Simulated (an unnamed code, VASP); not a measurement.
# CO in VASP and in the unnamed code

```xyz
8
Lattice="5.6300 0.0000 0.0000 0.0000 5.6300 0.0000 0.0000 0.0000 5.6300" Properties=species:S:1:pos:R:3 pbc="T T T"
C     5.3935    5.3935    5.3935
C     3.0515    0.2365    2.5785
C     2.5785    3.0515    0.2365
C     0.2365    2.5785    3.0515
O     0.3772    0.3772    0.3772
O     2.4378    5.2528    3.1922
O     3.1922    2.4378    5.2528
O     5.2528    3.1922    2.4378
```

Alike in both runs: task single point; functional PBE; dispersion D3(BJ); k mesh 4 × 4 × 4; occupations gaussian, width 0.1 eV; no spin polarisation.

```csv
,VASP,unnamed code
version,VASP 6.6.1,unnamed code
potentials or method,"VASP PAW PBE potentials, release 64 (C, O)","scalar-relativistic, plane waves, PAW"
plane-wave cutoff (eV),520,420
valence electrons in the cell,40,40
```

|  | VASP | unnamed code | unnamed code less VASP |
| --- | --- | --- | --- |
| gap on the k mesh at the Fermi level (eV) | 6.45 | 6.44 | -0.012 |
| least direct gap on the mesh (eV) | 6.45 | 6.44 | -0.012 |
| pressure (GPa) | 15.2 | 13.4 | -1.76 |
| rms of the force components (eV/Å) | 7.019 | 6.125 | -0.8940 |

Atom by atom the forces differ by 0.894 eV/Å (rms over components).

Noted on VASP's run: the standard files for N, O and F lose accuracy on very short bonds.

How long it took:

- unnamed code: 1.2 s of wall time on 4 threads (processor not recorded), started by `dft run input.yaml --threads 4 --pin off --max-ram 5120MiB --backend cpu --events-out ev --progress --plain --runs-dir out`.

Each time is that of a single run on a host shared with other jobs, which can slow it. A time includes anything else that the run computed. The unnamed code was a development build. These times show the scale of the cost.
